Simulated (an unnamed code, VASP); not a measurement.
## Two plane-wave programs on CuMo

```
Cu Mo
1.0
     2.67872    0.00000    0.00000
    -1.33936    2.31984    0.00000
     0.00000    0.00000    4.55080
Cu Mo
1 1
Direct
  0.66667 0.33333 0.50000
  0.00000 0.00000 0.00000
```

Change from the starting cell: species swapped into the WC type (P-6m2, No. 187).

Alike in both runs: functional PBE; k mesh 6 × 6 × 6; occupations gaussian, width 0.1 eV; no spin polarisation.

The unnamed code relaxed the structure, and its values are those at the end. VASP's run is a single point on that final structure, the one shown.

|  | VASP | unnamed code |
| --- | --- | --- |
| version | VASP 6.6.1 | unnamed code |
| potentials or method | VASP PAW PBE potentials, release 64 (Cu, Mo_sv) | scalar-relativistic, plane waves, PAW |
| plane-wave cutoff (eV) | 520 | 420 |
| valence electrons in the cell | 25 | 33 |

```tsv
	VASP	unnamed code	unnamed code less VASP
gap on the k mesh at the Fermi level (eV)	none	none	-
pressure (GPa)	0.4	-0.1	-0.46
```

A gap of «none» marks a metal or a gap that the smearing closes. VASP's potentials hold 25 valence electrons a cell and the unnamed code's 33, so a difference there can come from the potentials and not from the codes.

The k mesh is coarse, so the values compare programs but aren't converged.

Run times:

- unnamed code: 30 s of wall time on 1 thread of an Arm Neoverse V2, started by `dft run input.yaml --threads 1 --pin off --max-ram 2560MiB --backend cpu --events-out ev --progress --plain --runs-dir out`.

Each run was timed once on a host shared with other jobs, which can slow it. The unnamed code's time covers its whole relaxation, of 19 steps. The unnamed code was a development build. These times show the scale of the cost.
